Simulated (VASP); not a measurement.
# Hf (P6_3/mmc) in VASP: single point with PBE+D3(BJ)

Aim: the single point of Hf with PBE+D3(BJ).

All numbers are computed with VASP 6.6.1; they aren't measurements. Logs are shortened: lines on timing, memory, paths and dates and some standing lists are left out, and cuts for length are marked.

### 1 The cell of the first run

It takes space group P6_3/mmc (No. 194, hexagonal). Conventional cell: a = 3.171 Å, b = 3.171 Å, c = 5.016 Å, α = 90.00°, β = 90.00°, γ = 120.00°. Hf (site symmetry -6m2) has 12 Hf at 3.11 to 3.17 Å within 4.1 Å.

### 2 Single point, PBE+D3(BJ)

File INCAR:

```
SYSTEM = Hf
PREC = Accurate ; ENCUT = 500
EDIFF = 1E-6 ; ISMEAR = 0
SIGMA = 0.1 ; LREAL = .FALSE.
LASPH = .TRUE. ; NELM = 120
ALGO = Normal ; ISIF = 2
LWAVE = .FALSE. ; LCHARG = .TRUE.
GGA = PE ; IVDW = 12
LELF = .TRUE. ; LVHAR = .TRUE.
NBANDS = 17 ; GGA_COMPAT = .FALSE.
```

File KPOINTS:

```
Automatic mesh
0
G
  15 15 8
  0 0 0
```

File POSCAR:

```
Hf
1.0
    3.1713204865      0.0000000000      0.0000000000
   -1.5856602433      2.7464441049      0.0000000000
    0.0000000000      0.0000000000      5.0162405292
Hf
2
Direct
    0.3333333333      0.6666666667      0.2500000000
    0.6666666667      0.3333333333      0.7500000000
```

Potentials or basis: VASP PAW PBE potentials, release 64 (Hf_pv).

Command:

```sh
$ cat potpaw_PBE.64/Hf_pv/POTCAR > POTCAR
$ mpirun -np 1 vasp_std > vasp.out
```

OUTCAR:

```text
SYSTEM = Hf
   PREC = Accurate
   ENCUT = 500
   EDIFF = 1E-6
   ISMEAR = 0
   LREAL = .FALSE.
   LASPH = .TRUE.
   NELM = 120
   ISIF = 2
   GGA = PE
   IVDW = 12
 IVDW          = 12

 ion  position               nearest neighbor table
   1  0.333  0.667  0.250-   2 3.11   2 3.11   2 3.11   2 3.11   2 3.11   2 3.11
   2  0.667  0.333  0.750-   1 3.11   1 3.11   1 3.11   1 3.11   1 3.11   1 3.11

  LATTYP: Found a hexagonal cell.
 ALAT       =     3.1713204865
 C/A-ratio  =     1.5817513716

  Lattice vectors:

 A1 = (   3.1713204865,   0.0000000000,   0.0000000000)
 A2 = (  -1.5856602433,   2.7464441049,   0.0000000000)
 A3 = (   0.0000000000,   0.0000000000,   5.0162405292)

Analysis of symmetry for initial positions (statically):
=====================================================================
 Subroutine PRICEL returns:
 Original cell was already a primitive cell.

 Routine SETGRP: Setting up the symmetry group for a
 hexagonal supercell.

 Subroutine GETGRP returns: Found 24 space group operations
 (whereof 12 operations were pure point group operations)
 out of a pool of 24 trial point group operations.

The static configuration has the point symmetry D_3d.
 The point group associated with its full space group is D_6h.

Analysis of symmetry for dynamics (positions and initial velocities):
=====================================================================
 Subroutine PRICEL returns:
 Original cell was already a primitive cell.

 Routine SETGRP: Setting up the symmetry group for a
 hexagonal supercell.

 Subroutine GETGRP returns: Found 24 space group operations
 (whereof 12 operations were pure point group operations)
 out of a pool of 24 trial point group operations.

The dynamic configuration has the point symmetry D_3d.
 The point group associated with its full space group is D_6h.

 Subroutine INISYM returns: Found 24 space group operations
 (whereof 12 operations are pure point group operations),
 and found     1 'primitive' translations

----------------------------------------------------------------------------------------

                                     Primitive cell

  volume of cell :      43.6907

  direct lattice vectors                    reciprocal lattice vectors
     3.171320486  0.000000000  0.000000000     0.315326062  0.182053587  0.000000000
    -1.585660243  2.746444105  0.000000000     0.000000000  0.364107173  0.000000000
     0.000000000  0.000000000  5.016240529     0.000000000  0.000000000  0.199352482

  length of vectors
     3.171320486  3.171320487  5.016240529     0.364107173  0.364107173  0.199352482

  position of ions in fractional coordinates (direct lattice)
     0.333333333  0.666666667  0.250000000
     0.666666667  0.333333333  0.750000000

  ion indices of the primitive-cell ions
   primitive index   ion index
                 1           1
                 2           2

----------------------------------------------------------------------------------------

 KPOINTS: Automatic mesh

Automatic generation of k-mesh.
 Grid dimensions read from file:
 generate k-points for:   15   15    8

 Generating k-lattice:

  Cartesian coordinates                     Fractional coordinates (reciprocal lattice)
     0.021021737  0.012136906  0.000000000     0.066666667  0.000000000  0.000000000
     0.000000000  0.024273812  0.000000000     0.000000000  0.066666667  0.000000000
     0.000000000  0.000000000  0.024919060     0.000000000  0.000000000  0.125000000

  Length of vectors
     0.024273812  0.024273812  0.024919060

  Shift w.r.t. Gamma in fractional coordinates (k-lattice)
     0.000000000  0.000000000  0.000000000

 Subroutine IBZKPT returns following result:
 ===========================================

 Found    135 irreducible k-points:

 Following reciprocal coordinates:
            Coordinates               Weight
  0.000000  0.000000  0.000000      1.000000
  0.066667  0.000000  0.000000      6.000000
  0.133333  0.000000  0.000000      6.000000
  0.200000 -0.000000  0.000000      6.000000
  0.266667  0.000000  0.000000      6.000000
  0.333333 -0.000000  0.000000      6.000000
[... 16 lines left out ...]
  0.333333  0.200000  0.000000     12.000000
  0.400000  0.200000  0.000000      6.000000
 [... further k-points ...]
   k-points           NKPTS =    135   k-points in BZ     NKDIM =    135   number of bands    NBANDS=     17
   number of dos      NEDOS =    301   number of ions     NIONS =      2
   total plane-waves  NPLWV =  23040
   dimension x,y,z NGX =    24 NGY =   24 NGZ =   40
   dimension x,y,z NGXF=    48 NGYF=   48 NGZF=   80
   ions per type =               2
   NGX,Y,Z   is equivalent  to a cutoff of  12.58, 12.58, 13.26 a.u.
   NGXF,Y,Z  is equivalent  to a cutoff of  25.16, 25.16, 26.51 a.u.
 SYSTEM =  Hf
   PREC   = accura    normal or accurate (medium, high low for compatibility)
   ISTART =      0    job   : 0-new  1-cont  2-samecut
   ICHARG =      2    charge: 1-file 2-atom 10-const
   ISPIN  =      1    spin polarized calculation?
   LNONCOLLINEAR =      F non collinear calculations
   LSORBIT =      F    spin-orbit coupling
   LASPH  =      T    aspherical Exc in radial PAW
   ENCUT  =  500.0 eV  36.75 Ry    6.06 a.u.   5.78  5.78  9.15*2*pi/ulx,y,z
   NELM   =    120;   NELMIN=  2; NELMDL= -5     # of ELM steps
   EDIFF  = 0.1E-05   stopping-criterion for ELM
   LREAL  =      F    real-space projection
   EDIFFG = 0.1E-04   stopping-criterion for IOM
   NSW    =      0    number of steps for IOM
   IBRION =     -1    ionic relax: 0-MD 1-quasi-New 2-CG
   NFREE  =      0    steps in history (QN), initial steepest desc. (CG)
   ISIF   =      2    stress and relaxation
   ISYM   =      2    0-nonsym 1-usesym 2-fastsym
   POTIM  = 0.5000    time-step for ionic-motion
   TEBEG  =    0.0;   TEEND  =   0.0 temperature during run
   PSTRESS=    0.0 pullay stress
   NELECT =      20.0000    total number of electrons
   NUPDOWN=      -1.0000    fix difference up-down
   EMIN   =  10.00;   EMAX   =-10.00  energy-range for DOS
   EFERMI =   0.00;   METHOD = LEGACY
   ISMEAR =     0;   SIGMA  =   0.10  broadening in eV -4-tet -1-fermi 0-gaus
   EFERMI_NEDOS =   21; number of points for ismear=-14 and -15
   IALGO  =     38    algorithm
   IMIX   =      4    mixing-type and parameters
     AMIX     =   0.40;   BMIX     =  1.00
     AMIX_MAG =   1.60;   BMIX_MAG =  1.00
  volume/ion in A,a.u.               =      21.85       147.42
  Fermi-wavevector in a.u.,A,eV,Ry     =   1.261697  2.384262 21.658834  1.591879
  Thomas-Fermi vector in A             =   2.395143
   LORBIT       =      0    0 simple, 1 ext, 2 COOP (PROOUT), +10 PAW based schemes
   GGA     = PE    functional components
   LHFCALC =     F    Hartree Fock is set to
   AEXX    =    0.0000 exact exchange contribution
   IVDW    =    12    specifies the selected vdW correction
   LEPSILON=     F    determine dielectric tensor
   LRPA    =     F    only Hartree local field effects (RPA)
 non-spin polarized calculation
 Gauss-broadening in eV      SIGMA  =   0.10
  energy-cutoff  :      500.00
  volume of cell :       43.69
 maximum number of plane-waves:      1130
 NGX is ok and might be reduce to    24

 number of electron      19.9999998 magnetization

 Free energy of the ion-electron system (eV)
  ---------------------------------------------------
  ext. energy  EPLUGINS =         0.00000000
  ---------------------------------------------------
  free energy    TOTEN  =       -19.84244701 eV

  energy without entropy =      -19.83520892  energy(sigma->0) =      -19.83882796

 E-fermi :   5.0918     XC(G=0): -11.3920

 val. band max:        5.0884561005   @ k =   0.1333   0.0667   0.3750
 cond. band min:       5.1110330475   @ k =   0.0667   0.0000   0.5000
 fundamental gap:      0.0225769470
 Fermi energy:         5.0918006956

 k-point     1 :       0.0000    0.0000    0.0000
  band No.  band energies     occupation
      1     -25.9763      2.00000
      2     -25.1692      2.00000
      3     -25.1692      2.00000
      4     -25.0371      2.00000
      5     -25.0313      2.00000
      6     -25.0313      2.00000
[... 9 lines left out ...]
     16       7.7715      0.00000
     17      10.5465      0.00000

 k-point     2 :       0.0667    0.0000    0.0000
  band No.  band energies     occupation
      1     -25.9638      2.00000
      2     -25.1960      2.00000
      3     -25.1782      2.00000
      4     -25.0597      2.00000
      5     -25.0429      2.00000
      6     -25.0348      2.00000
[... 9 lines left out ...]
     16       7.6364      0.00000
     17      10.6615      0.00000

 k-point     3 :       0.1333    0.0000    0.0000
  band No.  band energies     occupation
      1     -25.9274      2.00000
      2     -25.2718      2.00000
      3     -25.2031      2.00000
      4     -25.1385      2.00000
      5     -25.0601      2.00000
      6     -25.0453      2.00000
[... 9 lines left out ...]
     16       7.6109      0.00000
     17      10.9156      0.00000

 k-point     4 :       0.2000   -0.0000    0.0000
  band No.  band energies     occupation
      1     -25.8703      2.00000
      2     -25.3834      2.00000
      3     -25.2508      2.00000
      4     -25.2385      2.00000
      5     -25.0889      2.00000
      6     -25.0618      2.00000
[... 9 lines left out ...]
     16       8.1985      0.00000
     17      11.1963      0.00000
[... 343 lines left out ...]
      1     -25.6491      2.00000
      2     -25.6196      2.00000
      3     -25.5744      2.00000
      4     -25.3783      2.00000
      5     -25.2446      2.00000
      6     -25.2283      2.00000
[... 9 lines left out ...]
     16      11.2047      0.00000
     17      11.5620      0.00000

 k-point    23 :       0.3333    0.2000    0.0000
  band No.  band energies     occupation
      1     -25.7045      2.00000
      2     -25.5753      2.00000
      3     -25.5497      2.00000
      4     -25.4387      2.00000
      5     -25.2987      2.00000
      6     -25.2572      2.00000
[... 9 lines left out ...]
     16      11.1869      0.00000
     17      12.1341      0.00000

 k-point    24 :       0.4000    0.2000    0.0000
  band No.  band energies     occupation
      1     -25.7238      2.00000
      2     -25.5683      2.00000
      3     -25.5158      2.00000
      4     -25.4680      2.00000
      5     -25.3270      2.00000
      6     -25.2671      2.00000
[... 9 lines left out ...]
     16      11.1797      0.00000
     17      11.6765      0.00000

 [... further k-points ...]

------------------------ aborting loop because EDIFF is reached ----------------------------------------

 Edisp (eV)   -0.92314

 E8    (eV) :    -0.4954

  FORCE on cell =-STRESS in cart. coord.  units (eV):
  Direction    XX          YY          ZZ          XY          YZ          ZX
  --------------------------------------------------------------------------------------
  -------------------------------------------------------------------------------------
  Total      -0.11165    -0.11165    -0.13899     0.00000    -0.00000     0.00000
  in kB      -4.09430    -4.09430    -5.09682     0.00000    -0.00000     0.00000
  external pressure =       -4.43 kB  Pullay stress =        0.00 kB

 VOLUME and BASIS-vectors are now :
 -----------------------------------------------------------------------------
  energy-cutoff  :      500.00
  volume of cell :       43.69
      direct lattice vectors                 reciprocal lattice vectors
     3.171320486  0.000000000  0.000000000     0.315326062  0.182053587  0.000000000
    -1.585660243  2.746444105  0.000000000     0.000000000  0.364107173  0.000000000
     0.000000000  0.000000000  5.016240529     0.000000000  0.000000000  0.199352482

 POSITION                                       TOTAL-FORCE (eV/Angst)
 -----------------------------------------------------------------------------------
     -0.00000      1.83096      1.25406         0.000000     -0.000000      0.000000
      1.58566      0.91548      3.76218        -0.000000      0.000000      0.000000
 -----------------------------------------------------------------------------------
    total drift:                               -0.000000      0.000000     -0.000000

  FREE ENERGIE OF THE ION-ELECTRON SYSTEM (eV)
  ---------------------------------------------------
  free  energy   TOTEN  =       -20.7655862013 eV

  energy  without entropy=      -20.7583481105  energy(sigma->0) =      -20.76196716
```

It took 60 s on 1 thread of Intel Xeon 8481C, shared host; peak memory 0.23 GiB.

What came out:

| Item | Value |
| --- | --- |
| Free energy | -20.7656 eV |
| Pressure | -0.4 GPa |
| Band gap on the k mesh | zero (bands 10 and 11 overlap by 1.63 eV) |
| Dispersion energy per atom | -0.462 eV |

Caveat: spin-orbit coupling is left out, which moves the levels of the heavy elements.

The gap in the log of VASP goes by the Fermi energy; the results here count the filled bands.